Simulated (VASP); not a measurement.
**HfO2: electric field gradients with r2SCAN**

The system is HfO2.

```
Hf O
1.0
     5.08032    0.00000    0.00000
     0.00000    5.16487    0.00000
     0.00000    0.00000    4.89088
Hf O
4 8
Direct
  0.27741 0.28180 0.72793
  0.77741 0.21820 0.27207
  0.72259 0.71820 0.72793
  0.22259 0.78180 0.27207
  0.50000 0.50000 0.42438
  0.00000 0.00000 0.57562
  0.50000 0.00000 0.51095
  0.00000 0.50000 0.48905
  0.31318 0.66365 0.89547
  0.81318 0.83635 0.10453
  0.68682 0.33635 0.89547
  0.18682 0.16365 0.10453
```

```yaml
Program: VASP 6.6.1
Task: electric field gradients
Functional: r2SCAN
Potentials_or_basis: VASP PAW PBE potentials, release 64 (Hf_pv, O)
Cutoff: 520 eV
k_mesh: 4 × 4 × 4
Occupations: fermi-dirac, width 0.02 eV
Spin: no spin polarisation
Dipole_correction: no
Further_INCAR_settings: ALGO = Normal; EDIFF = 1e-08; NBANDS = 56
```

```json
{"Pressure": "0.3 GPa", "Largest force": "0.016 eV/Å", "Band gap on the k mesh": "4.35 eV", "Largest electric field gradient by atom": "Hf +186.6; O -22.8, -12.6, -51.1 (each value once) V/Å²"}
```

Forces in eV/Å, atoms in the order of the input:
```
Hf  -0.002  0.006  0.008
Hf  -0.002 -0.006 -0.008
Hf   0.002 -0.006  0.008
Hf   0.002  0.006 -0.008
O    0.000  0.000  0.012
O    0.000  0.000 -0.012
O    0.000  0.000  0.001
O    0.000  0.000 -0.001
O   -0.002 -0.015 -0.004
O   -0.002  0.015  0.004
O    0.002  0.015 -0.004
O    0.002 -0.015  0.004
```

Levels at points of the mesh, in eV from the valence-band top:
| k point | band 42 | band 43 | band 44 | band 45 | band 46 | band 47 |
| --- | --- | --- | --- | --- | --- | --- |
| (0.00, 0.00, 0.00) | -0.26 | -0.13 | -0.13 | 4.63 | 5.18 | 5.59 |
| (0.50, 0.00, 0.00) | -0.58 | -0.24 | -0.24 | 5.15 | 5.15 | 6.11 |
| (0.00, 0.50, 0.00) | -0.61 | -0.21 | -0.21 | 5.12 | 5.12 | 5.97 |
| (0.50, 0.50, 0.00) | -0.90 | -0.39 | -0.39 | 5.52 | 5.52 | 6.21 |
| (0.00, 0.00, 0.50) | -0.68 | -0.04 | 0.00 | 4.35 | 5.42 | 6.02 |
| (0.50, 0.00, 0.50) | -0.87 | -0.22 | -0.22 | 5.27 | 5.27 | 5.63 |
| (0.00, 0.50, 0.50) | -0.80 | -0.19 | -0.19 | 5.23 | 5.23 | 5.75 |
| (0.50, 0.50, 0.50) | -1.50 | -0.27 | -0.27 | 5.58 | 5.58 | 5.79 |

Electric field gradients, principal values (V/Å²):
```
atom    least    middle  greatest (by size)
1 Hf  -48.947  -137.657             186.604
2 Hf  -48.947  -137.657             186.604
3 Hf  -48.947  -137.657             186.604
4 Hf  -48.947  -137.657             186.604
 5 O    4.271    18.560             -22.831
 6 O    4.271    18.560             -22.831
 7 O    1.390    11.250             -12.639
 8 O    1.390    11.250             -12.639
 9 O   11.762    39.335             -51.097
10 O   11.762    39.335             -51.097
11 O   11.762    39.335             -51.097
12 O   11.762    39.335             -51.097
```

Run time: 9.3 min on 1 thread of AMD EPYC 9R45 96-Core Processor (Zen 5) (shared host), peak memory 0.3 GiB.

Caveat: without QUAD_EFG the Cq values of the log hold for a quadrupole moment of 1 mb, not for the nuclei; the PAW data sets were made with another functional, which shifts forces and pressure a little; spin-orbit coupling is left out, which moves the levels of the heavy elements. A k mesh can miss the band edges.
